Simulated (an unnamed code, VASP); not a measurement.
## BeCdS4 in VASP and in the unnamed code

```
Be Cd S
1.0
    -2.24168    0.00000    4.62356
    -3.70637   -3.64936    0.00919
     5.17106   -7.29872    4.60519
Be Cd S
2 2 8
Cartesian
  -2.2417 -4.5915 4.6236
  1.4647 -8.2409 4.6144
  -1.1208 -7.1331 2.3118
  0.3438 -10.7824 6.9262
  -2.7072 -2.1991 1.4488
  -1.2426 -5.8484 6.0632
  -4.1871 -3.8079 4.8606
  -0.4808 -7.4573 4.8515
  -0.2962 -3.8079 4.3865
  3.4101 -7.4573 4.3773
  0.4656 -2.1991 3.1748
  1.9302 -5.8484 7.7892
```

Alike in both runs: task single point; functional PBE; k mesh 4 × 4 × 2; occupations gaussian, width 0.1 eV; no spin polarisation.

```csv
,VASP,unnamed code
version,VASP 6.6.1,unnamed code
potentials or method,"VASP PAW PBE potentials, release 64 (Be, Cd, S)","scalar-relativistic, plane waves, PAW"
plane-wave cutoff (eV),520,420
valence electrons in the cell,76,92
```

|  | VASP | unnamed code | unnamed code less VASP |
| --- | --- | --- | --- |
| gap on the k mesh at the Fermi level (eV) | 1.21 | 1.20 | -0.009 |
| least direct gap on the mesh (eV) | 1.68 | 1.66 | -0.015 |
| pressure (GPa) | 0.0 | 0.0 | +0.02 |
| traceless stress, the component that is largest in VASP (GPa) | -0.13 | 0.01 | +0.138 |
| rms of the force components (eV/Å) | 0.045 | 0.005 | -0.0402 |

Atom by atom the forces differ by 0.043 eV/Å (rms over components). VASP's potentials hold 76 valence electrons a cell and the unnamed code's 92, so a difference there can come from the potentials and not from the codes.

Time and hardware:

- unnamed code: 22 s of wall time on 1 thread of an Arm Neoverse V2, started by `dft run input.yaml --threads 1 --pin off --max-ram 2560MiB --backend cpu --events-out ev --progress --plain --runs-dir out`.

Each run was timed once on a host shared with other jobs, which can slow it. A run may also have computed things that aren't shown. The unnamed code was a development build. These times show the scale of the cost.
